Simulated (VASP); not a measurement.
# CoSi (P2_13) in VASP: a series of runs, part 2 of 2

VASP 6.6.1. Earlier steps stand in the parts before.

## 4. Single point, PBE (11.31 Å³/atom)

This run uses another cell than the first one, of 11.31 Å³/atom.

Contents of INCAR:

```
ALGO = Normal ; EDIFF = 1E-6
ENCUT = 520 ; GGA = PE
ISIF = 2 ; ISMEAR = 0
LASPH = T ; LCHARG = F
LREAL = F ; LWAVE = F
NBANDS = 36 ; NELM = 60
PREC = Accurate ; SIGMA = 0.05
```

Contents of KPOINTS:

```
k-points
0
Gamma
  8 8 8
```

Contents of POSCAR:

```
CoSi
1.0
    4.4890928046      0.0000000000      0.0000000000
    0.0000000000      4.4890928046      0.0000000000
    0.0000000000      0.0000000000      4.4890928046
Co Si
4 4
Direct
    0.1430583849      0.1430583849      0.1430583849
    0.3569416151      0.8569416151      0.6430583849
    0.6430583849      0.3569416151      0.8569416151
    0.8569416151      0.6430583849      0.3569416151
    0.8425925793      0.8425925793      0.8425925793
    0.6574074207      0.1574074207      0.3425925793
    0.3425925793      0.6574074207      0.1574074207
    0.1574074207      0.3425925793      0.6574074207
```

Potentials or basis: VASP PAW PBE potentials, release 64 (Co, Si).

On the command line:

```sh
> cat potpaw_PBE.64/Co/POTCAR potpaw_PBE.64/Si/POTCAR > POTCAR
> mpirun -np 1 vasp_std > vasp.out
```

OUTCAR:

```text
EDIFF = 1E-6
   ENCUT = 520
   GGA = PE
   ISIF = 2
   ISMEAR = 0
   LASPH = T
   LREAL = F
   NELM = 60
   PREC = Accurate

 ion  position               nearest neighbor table
   1  0.143  0.143  0.143-   5 2.34   8 2.36   7 2.36   6 2.36   8 2.48   7 2.48   6 2.48   3 2.76
                             4 2.76   2 2.76   2 2.76   4 2.76   3 2.76
   2  0.357  0.857  0.643-   6 2.34   7 2.36   5 2.36   8 2.36   7 2.48   8 2.48   5 2.48   1 2.76
                             1 2.76   3 2.76   3 2.76   4 2.76   4 2.76
   3  0.643  0.357  0.857-   7 2.34   6 2.36   5 2.36   8 2.36   6 2.48   8 2.48   5 2.48   1 2.76
                             4 2.76   2 2.76   2 2.76   4 2.76   1 2.76
   4  0.857  0.643  0.357-   8 2.34   5 2.36   7 2.36   6 2.36   5 2.48   6 2.48   7 2.48   1 2.76
                             3 2.76   2 2.76   1 2.76   2 2.76   3 2.76
   5  0.843  0.843  0.843-   1 2.34   4 2.36   3 2.36   2 2.36   4 2.48   3 2.48   2 2.48   6 2.78
                             7 2.78   8 2.78   6 2.78   8 2.78   7 2.78
   6  0.657  0.157  0.343-   2 2.34   3 2.36   1 2.36   4 2.36   3 2.48   4 2.48   1 2.48   8 2.78
                             5 2.78   5 2.78   7 2.78   7 2.78   8 2.78
   7  0.343  0.657  0.157-   3 2.34   2 2.36   1 2.36   4 2.36   2 2.48   4 2.48   1 2.48   8 2.78
                             5 2.78   8 2.78   6 2.78   6 2.78   5 2.78
   8  0.157  0.343  0.657-   4 2.34   1 2.36   3 2.36   2 2.36   1 2.48   2 2.48   3 2.48   7 2.78
                             5 2.78   7 2.78   5 2.78   6 2.78   6 2.78

  LATTYP: Found a simple cubic cell.
 ALAT       =     4.4890928046

  Lattice vectors:

 A1 = (   4.4890928046,   0.0000000000,   0.0000000000)
 A2 = (   0.0000000000,   4.4890928046,   0.0000000000)
 A3 = (   0.0000000000,   0.0000000000,   4.4890928046)

Analysis of symmetry for initial positions (statically):
=====================================================================
 Subroutine PRICEL returns:
 Original cell was already a primitive cell.

 Routine SETGRP: Setting up the symmetry group for a
 simple cubic supercell.

 Subroutine GETGRP returns: Found 12 space group operations
 (whereof  3 operations were pure point group operations)
 out of a pool of 48 trial point group operations.

The static configuration has the point symmetry C_3 .
 The point group associated with its full space group is T   .

Analysis of symmetry for dynamics (positions and initial velocities):
=====================================================================
 Subroutine PRICEL returns:
 Original cell was already a primitive cell.

 Routine SETGRP: Setting up the symmetry group for a
 simple cubic supercell.

 Subroutine GETGRP returns: Found 12 space group operations
 (whereof  3 operations were pure point group operations)
 out of a pool of 48 trial point group operations.

The dynamic configuration has the point symmetry C_3 .
 The point group associated with its full space group is T   .

 Subroutine INISYM returns: Found 12 space group operations
 (whereof  3 operations are pure point group operations),
 and found     1 'primitive' translations

----------------------------------------------------------------------------------------

                                     Primitive cell

  volume of cell :      90.4640

  direct lattice vectors                    reciprocal lattice vectors
     4.489092805  0.000000000  0.000000000     0.222762158  0.000000000  0.000000000
     0.000000000  4.489092805  0.000000000     0.000000000  0.222762158  0.000000000
[... 80 lines left out ...]
   number of dos      NEDOS =    301   number of ions     NIONS =      8
   total plane-waves  NPLWV =  46656
   dimension x,y,z NGX =    36 NGY =   36 NGZ =   36
   dimension x,y,z NGXF=    72 NGYF=   72 NGZF=   72
   ions per type =               4   4
   NGX,Y,Z   is equivalent  to a cutoff of  13.33, 13.33, 13.33 a.u.
   NGXF,Y,Z  is equivalent  to a cutoff of  26.66, 26.66, 26.66 a.u.
 SYSTEM =  unknown system
   PREC   = accura    normal or accurate (medium, high low for compatibility)
   ISTART =      0    job   : 0-new  1-cont  2-samecut
   ICHARG =      2    charge: 1-file 2-atom 10-const
   ISPIN  =      1    spin polarized calculation?
   LNONCOLLINEAR =      F non collinear calculations
   LSORBIT =      F    spin-orbit coupling
   LASPH  =      T    aspherical Exc in radial PAW
   ENCUT  =  520.0 eV  38.22 Ry    6.18 a.u.   8.35  8.35  8.35*2*pi/ulx,y,z
   NELM   =     60;   NELMIN=  2; NELMDL= -5     # of ELM steps
   EDIFF  = 0.1E-05   stopping-criterion for ELM
   LREAL  =      F    real-space projection
   EDIFFG = 0.1E-04   stopping-criterion for IOM
   NSW    =      0    number of steps for IOM
   IBRION =     -1    ionic relax: 0-MD 1-quasi-New 2-CG
   NFREE  =      0    steps in history (QN), initial steepest desc. (CG)
   ISIF   =      2    stress and relaxation
   ISYM   =      2    0-nonsym 1-usesym 2-fastsym
   POTIM  = 0.5000    time-step for ionic-motion
   TEBEG  =    0.0;   TEEND  =   0.0 temperature during run
   PSTRESS=    0.0 pullay stress
   NELECT =      52.0000    total number of electrons
   NUPDOWN=      -1.0000    fix difference up-down
   EMIN   =  10.00;   EMAX   =-10.00  energy-range for DOS
   EFERMI =   0.00;   METHOD = LEGACY
   ISMEAR =     0;   SIGMA  =   0.05  broadening in eV -4-tet -1-fermi 0-gaus
   EFERMI_NEDOS =   21; number of points for ismear=-14 and -15
   IALGO  =     38    algorithm
   IMIX   =      4    mixing-type and parameters
     AMIX     =   0.40;   BMIX     =  1.00
     AMIX_MAG =   1.60;   BMIX_MAG =  1.00
  volume/ion in A,a.u.               =      11.31        76.31
  Fermi-wavevector in a.u.,A,eV,Ry     =   1.361186  2.572268 25.209233  1.852826
  Thomas-Fermi vector in A             =   2.487783
   LORBIT       =      0    0 simple, 1 ext, 2 COOP (PROOUT), +10 PAW based schemes
   GGA     = PE    functional components
   LHFCALC =     F    Hartree Fock is set to
   AEXX    =    0.0000 exact exchange contribution
   IVDW    =     0    specifies the selected vdW correction
   LEPSILON=     F    determine dielectric tensor
   LRPA    =     F    only Hartree local field effects (RPA)
 non-spin polarized calculation
 Gauss-broadening in eV      SIGMA  =   0.05
  energy-cutoff  :      520.00
  volume of cell :       90.46
 maximum number of plane-waves:      2469
 NGX is ok and might be reduce to    36
   NGX = 17   NGY = 17   NGZ = 17

 number of electron      52.0000011 magnetization

 Free energy of the ion-electron system (eV)
  ---------------------------------------------------
  ext. energy  EPLUGINS =         0.00000000
  ---------------------------------------------------
  free energy    TOTEN  =       -54.65838500 eV

  energy without entropy =      -54.65619107  energy(sigma->0) =      -54.65728804

 E-fermi :  11.5144     XC(G=0): -12.6691

 val. band max:       11.5104568021   @ k =   0.5000   0.5000   0.3750
 cond. band min:      11.6401343386   @ k =   0.5000   0.3750   0.3750
 fundamental gap:      0.1296775365
 Fermi energy:        11.5143685509

 k-point     1 :       0.0000    0.0000    0.0000
  band No.  band energies     occupation
      1      -1.8293      2.00000
      2       3.5244      2.00000
      3       3.5244      2.00000
      4       3.5244      2.00000
      5       6.2239      2.00000
      6       6.2239      2.00000
[... 925 lines left out ...]
     35      16.2169      0.00000
     36      16.9375      0.00000

 [... further k-points ...]

------------------------ aborting loop because EDIFF is reached ----------------------------------------

  FORCE on cell =-STRESS in cart. coord.  units (eV):
  Direction    XX          YY          ZZ          XY          YZ          ZX
  --------------------------------------------------------------------------------------
  -------------------------------------------------------------------------------------
  Total       -4.4465750     -4.4465750     -4.4465750      0.0000000     -0.0000000      0.0000000
  in kB      -78.7517927    -78.7517927    -78.7517927      0.0000000     -0.0000000      0.0000000
  external PRESSURE =     -78.7517927 kB  Pullay stress =       0.0000000 kB

 VOLUME and BASIS-vectors are now :
 -----------------------------------------------------------------------------
  energy-cutoff  :      520.00
  volume of cell :       90.46
      direct lattice vectors                 reciprocal lattice vectors
     4.489092805  0.000000000  0.000000000     0.222762158  0.000000000  0.000000000
     0.000000000  4.489092805  0.000000000     0.000000000  0.222762158  0.000000000
     0.000000000  0.000000000  4.489092805     0.000000000  0.000000000  0.222762158

 POSITION                                       TOTAL-FORCE (eV/Angst)
 -----------------------------------------------------------------------------------
      0.64220      0.64220      0.64220         0.003918      0.003918      0.003918
      1.60234      3.84689      2.88675        -0.003918     -0.003918      0.003918
      2.88675      1.60234      3.84689         0.003918     -0.003918     -0.003918
      3.84689      2.88675      1.60234        -0.003918      0.003918     -0.003918
      3.78248      3.78248      3.78248        -0.002737     -0.002737     -0.002737
      2.95116      0.70662      1.53793         0.002737      0.002737     -0.002737
      1.53793      2.95116      0.70662        -0.002737      0.002737      0.002737
      0.70662      1.53793      2.95116         0.002737     -0.002737      0.002737
 -----------------------------------------------------------------------------------
    total drift:                               -0.000000      0.000000      0.000000

  FREE ENERGIE OF THE ION-ELECTRON SYSTEM (eV)
  ---------------------------------------------------
  free  energy   TOTEN  =       -54.6583849987 eV

  energy  without entropy=      -54.6561910740  energy(sigma->0) =      -54.65728804
```

Wall time 2.3 min (1 thread of Intel Xeon Platinum 8259CL at 2.50GHz (Skylake/Cascade Lake), shared host); peak memory 0.26 GiB.

Results:

```
Free energy            : -54.6584 eV
Pressure               : -7.9 GPa
Largest force          : 0.007 eV/Å
Band gap on the k mesh : zero (bands 26 and 27 overlap by 0.20 eV)
```

Forces in eV/Å, atoms in the order of the input:
```
Co   0.004  0.004  0.004
Co  -0.004 -0.004  0.004
Co   0.004 -0.004 -0.004
Co  -0.004  0.004 -0.004
Si  -0.003 -0.003 -0.003
Si   0.003  0.003 -0.003
Si  -0.003  0.003  0.003
Si   0.003 -0.003  0.003
```

Levels at points of the mesh, in eV from the Fermi level:
```tsv
k point	band 22	band 23	band 24	band 25	band 26	band 27	band 28	band 29	band 30	band 31
(0.00, 0.00, 0.00)	-0.86	-0.73	-0.73	-0.01	-0.01	-0.01	2.32	2.32	2.32	2.81
(0.50, 0.00, 0.00)	-0.98	-0.62	-0.62	-0.45	-0.45	0.96	0.96	1.36	1.36	4.11
(0.50, 0.50, 0.00)	-1.41	-0.95	-0.95	-0.03	-0.03	0.54	0.54	1.86	1.86	2.38
(0.50, 0.50, 0.50)	-1.14	-1.14	-1.14	-0.21	-0.21	-0.21	-0.21	5.13	5.13	5.13
```

Caveat: the cell stands under tension; the run has no spin polarisation. Spin polarisation is off, so any magnetic state and its effect on volume and gap are missing.

## 5. Overview

```csv
cell,gap on the mesh (eV),pressure (GPa),largest force (eV/Å)
"a = 4.401 Å, 8 atoms, atomic positions A",none,4.5,0.01
"a = 4.460 Å, 8 atoms, atomic positions B",none,-4.2,-
"a = 4.489 Å, 8 atoms, atomic positions C",none,-7.9,0.01
```

Alike in all rows: task single point; level PBE; potentials or basis VASP PAW PBE potentials, release 64 (Co, Si); no spin polarisation; k mesh 8 × 8 × 8; cutoff (eV) 520; smearing gaussian 0.05 eV.

Caveats: the run has no spin polarisation; the cell stands under tension (at least some runs); the cell stands under pressure (at least some runs).

Absolute energies hang on the potentials; compare differences alone.
